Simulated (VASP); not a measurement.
# Na3Ga (Fm-3m) in VASP: notebook

Runs on Na3Ga. Level: LDA. Tasks: single point.

Everything below comes from runs of VASP 6.6.1. Logs are shortened: lines on timing, memory, paths and dates and some standing lists are left out, and cuts for length are marked.

### 1 The cell of the first run

It takes space group Fm-3m (No. 225, cubic). The conventional cell has a = 7.114 Å, b = 7.114 Å, c = 7.114 Å, α = 90.00°, β = 90.00°, γ = 90.00°. Within 4.1 Å of Na (site symmetry -43m) lie 10 Na at 3.08 to 3.56 Å and 4 Ga at 3.08 Å. Within 4.1 Å of Na (site symmetry m-3m) lie 8 Na at 3.08 Å and 6 Ga at 3.56 Å. Ga (site symmetry m-3m) has 14 Na at 3.08 to 3.56 Å within 4.1 Å.

### 2 Single point, LDA

Input file INCAR:

```
SYSTEM = Na3Ga
PREC     = Accurate       ! precision mode
ENCUT    = 500            ! plane-wave cutoff, eV
EDIFF    = 1E-6           ! SCF threshold, eV
ISMEAR   = -1             ! smearing method
SIGMA    = 0.1            ! smearing width, eV
LREAL    = .FALSE.        ! projectors in reciprocal space
LASPH    = .TRUE.         ! aspherical terms in the spheres
NELM     = 120            ! most SCF steps
ALGO     = Normal         ! electronic algorithm
ISIF     = 2              ! what is computed and relaxed
LWAVE    = .FALSE.        ! write WAVECAR
LCHARG   = .FALSE.        ! write CHGCAR
GGA      = CA             ! functional
NBANDS   = 25             ! bands
GGA_COMPAT= .FALSE.
```

Input file KPOINTS:

```
Automatic mesh
0
G
  5 5 5
  0 0 0
```

Input file POSCAR:

```
Na3Ga
1.0
    0.0000000000      3.5570273675      3.5570273675
    3.5570273675      0.0000000000      3.5570273675
    3.5570273675      3.5570273675      0.0000000000
Na Ga
3 1
Direct
    0.2500000000      0.2500000000      0.2500000000
    0.7500000000      0.7500000000      0.7500000000
    0.5000000000      0.5000000000      0.5000000000
    0.0000000000      0.0000000000      0.0000000000
```

Potentials or basis: VASP PAW LDA potentials, release 64 (Na_pv, Ga_d).

Started as:

```sh
$ cat potpaw_LDA.64/Na_pv/POTCAR potpaw_LDA.64/Ga_d/POTCAR > POTCAR
$ mpirun -np 1 vasp_std > vasp.out
```

OUTCAR:

```text
SYSTEM = Na3Ga
   PREC = Accurate
   ENCUT = 500
   EDIFF = 1E-6
   ISMEAR = -1
   LREAL = .FALSE.
   LASPH = .TRUE.
   NELM = 120
   ISIF = 2
   GGA = CA

 ion  position               nearest neighbor table
   1  0.250  0.250  0.250-
   2  0.750  0.750  0.750-
   3  0.500  0.500  0.500-
   4  0.000  0.000  0.000-

  LATTYP: Found a face centered cubic cell.
 ALAT       =     7.1140547350

  Lattice vectors:

 A1 = (   0.0000000000,   3.5570273675,   3.5570273675)
 A2 = (   3.5570273675,   0.0000000000,   3.5570273675)
 A3 = (   3.5570273675,   3.5570273675,   0.0000000000)

Analysis of symmetry for initial positions (statically):
=====================================================================
 Subroutine PRICEL returns:
 Original cell was already a primitive cell.

 Routine SETGRP: Setting up the symmetry group for a
 face centered cubic supercell.

 Subroutine GETGRP returns: Found 48 space group operations
 (whereof 48 operations were pure point group operations)
 out of a pool of 48 trial point group operations.

The static configuration has the point symmetry O_h .

Analysis of symmetry for dynamics (positions and initial velocities):
=====================================================================
 Subroutine PRICEL returns:
 Original cell was already a primitive cell.

 Routine SETGRP: Setting up the symmetry group for a
 face centered cubic supercell.

 Subroutine GETGRP returns: Found 48 space group operations
 (whereof 48 operations were pure point group operations)
 out of a pool of 48 trial point group operations.

The dynamic configuration has the point symmetry O_h .

 Subroutine INISYM returns: Found 48 space group operations
 (whereof 48 operations are pure point group operations),
 and found     1 'primitive' translations

----------------------------------------------------------------------------------------

                                     Primitive cell

  volume of cell :      90.0102

  direct lattice vectors                    reciprocal lattice vectors
     0.000000000  3.557027367  3.557027367    -0.140566813  0.140566813  0.140566813
     3.557027367  0.000000000  3.557027367     0.140566813 -0.140566813  0.140566813
     3.557027367  3.557027367  0.000000000     0.140566813  0.140566813 -0.140566813

  length of vectors
     5.030396345  5.030396345  5.030396345     0.243468862  0.243468862  0.243468862

  position of ions in fractional coordinates (direct lattice)
     0.250000000  0.250000000  0.250000000
     0.750000000  0.750000000  0.750000000
     0.500000000  0.500000000  0.500000000
     0.000000000  0.000000000  0.000000000

  ion indices of the primitive-cell ions
   primitive index   ion index
                 1           1
                 2           2
                 3           3
                 4           4

----------------------------------------------------------------------------------------

 KPOINTS: Automatic mesh

Automatic generation of k-mesh.
 Grid dimensions read from file:
 generate k-points for:    5    5    5

 Generating k-lattice:

  Cartesian coordinates                     Fractional coordinates (reciprocal lattice)
    -0.028113363  0.028113363  0.028113363     0.200000000  0.000000000  0.000000000
     0.028113363 -0.028113363  0.028113363     0.000000000  0.200000000  0.000000000
     0.028113363  0.028113363 -0.028113363     0.000000000  0.000000000  0.200000000

  Length of vectors
     0.048693772  0.048693772  0.048693772

  Shift w.r.t. Gamma in fractional coordinates (k-lattice)
     0.000000000  0.000000000  0.000000000

 Subroutine IBZKPT returns following result:
 ===========================================

 Found     10 irreducible k-points:

 Following reciprocal coordinates:
            Coordinates               Weight
  0.000000  0.000000  0.000000      1.000000
  0.200000  0.000000  0.000000      8.000000
  0.400000  0.000000  0.000000      8.000000
  0.200000  0.200000  0.000000      6.000000
  0.400000  0.200000  0.000000     24.000000
 -0.400000  0.200000  0.000000     24.000000
 -0.200000  0.200000  0.000000     12.000000
  0.400000  0.400000  0.000000      6.000000
 -0.400000  0.400000  0.000000     12.000000
 -0.400000  0.400000  0.200000     24.000000
   k-points           NKPTS =     10   k-points in BZ     NKDIM =     10   number of bands    NBANDS=     25
   number of dos      NEDOS =    301   number of ions     NIONS =      4
   total plane-waves  NPLWV =  64000
   dimension x,y,z NGX =    40 NGY =   40 NGZ =   40
   dimension x,y,z NGXF=    80 NGYF=   80 NGZF=   80
   ions per type =               3   1
   NGX,Y,Z   is equivalent  to a cutoff of  13.22, 13.22, 13.22 a.u.
   NGXF,Y,Z  is equivalent  to a cutoff of  26.44, 26.44, 26.44 a.u.
 SYSTEM =  Na3Ga
   PREC   = accura    normal or accurate (medium, high low for compatibility)
   ISTART =      0    job   : 0-new  1-cont  2-samecut
   ICHARG =      2    charge: 1-file 2-atom 10-const
   ISPIN  =      1    spin polarized calculation?
   LNONCOLLINEAR =      F non collinear calculations
   LSORBIT =      F    spin-orbit coupling
   LASPH  =      T    aspherical Exc in radial PAW
   ENCUT  =  500.0 eV  36.75 Ry    6.06 a.u.   9.17  9.17  9.17*2*pi/ulx,y,z
   NELM   =    120;   NELMIN=  2; NELMDL= -5     # of ELM steps
   EDIFF  = 0.1E-05   stopping-criterion for ELM
   LREAL  =      F    real-space projection
   EDIFFG = 0.1E-04   stopping-criterion for IOM
   NSW    =      0    number of steps for IOM
   IBRION =     -1    ionic relax: 0-MD 1-quasi-New 2-CG
   NFREE  =      0    steps in history (QN), initial steepest desc. (CG)
   ISIF   =      2    stress and relaxation
   ISYM   =      2    0-nonsym 1-usesym 2-fastsym
   POTIM  = 0.5000    time-step for ionic-motion
   TEBEG  =    0.0;   TEEND  =   0.0 temperature during run
   PSTRESS=    0.0 pullay stress
   NELECT =      34.0000    total number of electrons
   NUPDOWN=      -1.0000    fix difference up-down
   EMIN   =  10.00;   EMAX   =-10.00  energy-range for DOS
   EFERMI =   0.00;   METHOD = LEGACY
   ISMEAR =    -1;   SIGMA  =   0.10  broadening in eV -4-tet -1-fermi 0-gaus
   EFERMI_NEDOS =   21; number of points for ismear=-14 and -15
   IALGO  =     38    algorithm
   IMIX   =      4    mixing-type and parameters
     AMIX     =   0.40;   BMIX     =  1.00
     AMIX_MAG =   1.60;   BMIX_MAG =  1.00
  volume/ion in A,a.u.               =      22.50       151.85
  Fermi-wavevector in a.u.,A,eV,Ry     =   1.183416  2.236331 19.054583  1.400472
  Thomas-Fermi vector in A             =   2.319650
   LORBIT       =      0    0 simple, 1 ext, 2 COOP (PROOUT), +10 PAW based schemes
   GGA     = CA    functional components
   LHFCALC =     F    Hartree Fock is set to
   AEXX    =    0.0000 exact exchange contribution
   IVDW    =     0    specifies the selected vdW correction
   LEPSILON=     F    determine dielectric tensor
   LRPA    =     F    only Hartree local field effects (RPA)
 non-spin polarized calculation
  energy-cutoff  :      500.00
  volume of cell :       90.01
 maximum number of plane-waves:      2293
 NGX is ok and might be reduce to    40

 number of electron      34.0000029 magnetization

 Free energy of the ion-electron system (eV)
  ---------------------------------------------------
  ext. energy  EPLUGINS =         0.00000000
  ---------------------------------------------------
  free energy    TOTEN  =        -7.82457258 eV

  energy without entropy =       -7.75812067  energy(sigma->0) =       -7.79134662

 E-fermi :   2.0199     XC(G=0):  -8.8279

 val. band max:        2.0163116927   @ k =  -0.4000   0.4000   0.0000
 cond. band min:       2.3407507317   @ k =   0.4000   0.2000   0.0000
 fundamental gap:      0.3244390390
 Fermi energy:         2.0198872222

 k-point     1 :       0.0000    0.0000    0.0000
  band No.  band energies     occupation
      1     -22.6592      2.00000
      2     -22.6592      2.00000
      3     -22.6592      2.00000
      4     -22.1711      2.00000
      5     -22.1711      2.00000
      6     -22.1711      2.00000
[... 17 lines left out ...]
     24       7.8928      0.00000
     25       8.4275      0.00000

 k-point     2 :       0.2000    0.0000    0.0000
  band No.  band energies     occupation
      1     -22.6600      2.00000
      2     -22.6600      2.00000
      3     -22.6598      2.00000
      4     -22.1679      2.00000
      5     -22.1679      2.00000
      6     -22.1665      2.00000
[... 17 lines left out ...]
     24       7.1200      0.00000
     25       7.9616      0.00000

 k-point     3 :       0.4000    0.0000    0.0000
  band No.  band energies     occupation
      1     -22.6613      2.00000
      2     -22.6613      2.00000
      3     -22.6606      2.00000
      4     -22.1601      2.00000
      5     -22.1601      2.00000
      6     -22.1594      2.00000
[... 17 lines left out ...]
     24       8.7775      0.00000
     25       9.4435      0.00000

 k-point     4 :       0.2000    0.2000    0.0000
  band No.  band energies     occupation
      1     -22.6611      2.00000
      2     -22.6611      2.00000
      3     -22.6585      2.00000
      4     -22.1698      2.00000
      5     -22.1698      2.00000
      6     -22.1591      2.00000
[... 17 lines left out ...]
     24       8.3557      0.00000
     25       9.0814      0.00000
[... 85 lines left out ...]
 k-point     8 :       0.4000    0.4000    0.0000
  band No.  band energies     occupation
      1     -22.6641      2.00000
      2     -22.6641      2.00000
      3     -22.6571      2.00000
      4     -22.1773      2.00000
      5     -22.1670      2.00000
      6     -22.1670      2.00000
[... 17 lines left out ...]
     24       9.7462      0.00000
     25      11.5621      0.00000

 k-point     9 :      -0.4000    0.4000    0.0000
  band No.  band energies     occupation
      1     -22.6640      2.00000
      2     -22.6639      2.00000
      3     -22.6581      2.00000
      4     -22.1793      2.00000
      5     -22.1658      2.00000
      6     -22.1640      2.00000
[... 17 lines left out ...]
     24       9.3775      0.00000
     25      11.3429      0.00000

 k-point    10 :      -0.4000    0.4000    0.2000
  band No.  band energies     occupation
      1     -22.6641      2.00000
      2     -22.6618      2.00000
      3     -22.6596      2.00000
      4     -22.1755      2.00000
      5     -22.1687      2.00000
      6     -22.1577      2.00000
[... 17 lines left out ...]
     24       9.1589      0.00000
     25      11.0729      0.00000

------------------------ aborting loop because EDIFF is reached ----------------------------------------

  FORCE on cell =-STRESS in cart. coord.  units (eV):
  Direction    XX          YY          ZZ          XY          YZ          ZX
  --------------------------------------------------------------------------------------
  -------------------------------------------------------------------------------------
  Total        1.1354584      1.1354584      1.1354584     -0.0000000      0.0000000     -0.0000000
  in kB       20.2111105     20.2111105     20.2111105     -0.0000000      0.0000000     -0.0000000
  external PRESSURE =      20.2111105 kB  Pullay stress =       0.0000000 kB

 VOLUME and BASIS-vectors are now :
 -----------------------------------------------------------------------------
  energy-cutoff  :      500.00
  volume of cell :       90.01
      direct lattice vectors                 reciprocal lattice vectors
     0.000000000  3.557027367  3.557027367    -0.140566813  0.140566813  0.140566813
     3.557027367  0.000000000  3.557027367     0.140566813 -0.140566813  0.140566813
     3.557027367  3.557027367  0.000000000     0.140566813  0.140566813 -0.140566813

 POSITION                                       TOTAL-FORCE (eV/Angst)
 -----------------------------------------------------------------------------------
      1.77851      1.77851      1.77851         0.000000      0.000000      0.000000
      5.33554      5.33554      5.33554        -0.000000     -0.000000     -0.000000
      3.55703      3.55703      3.55703        -0.000000     -0.000000     -0.000000
      0.00000      0.00000      0.00000        -0.000000     -0.000000     -0.000000
 -----------------------------------------------------------------------------------
    total drift:                               -0.000000      0.000000      0.000000

  FREE ENERGIE OF THE ION-ELECTRON SYSTEM (eV)
  ---------------------------------------------------
  free  energy   TOTEN  =        -7.8245725775 eV

  energy  without entropy=       -7.7581206669  energy(sigma->0) =       -7.79134662
```

It took 37 s on 1 thread of Intel Xeon (Emerald Rapids), shared host; peak memory 0.19 GiB.

Results:

| Quantity | Value |
| --- | --- |
| Free energy | -7.8246 eV |
| Pressure | 2.0 GPa |
| Band gap on the k mesh | zero (bands 17 and 18 overlap by 1.69 eV) |

[end of part 1 of 2]

The gap in the log of VASP goes by the Fermi energy; the results here count the filled bands.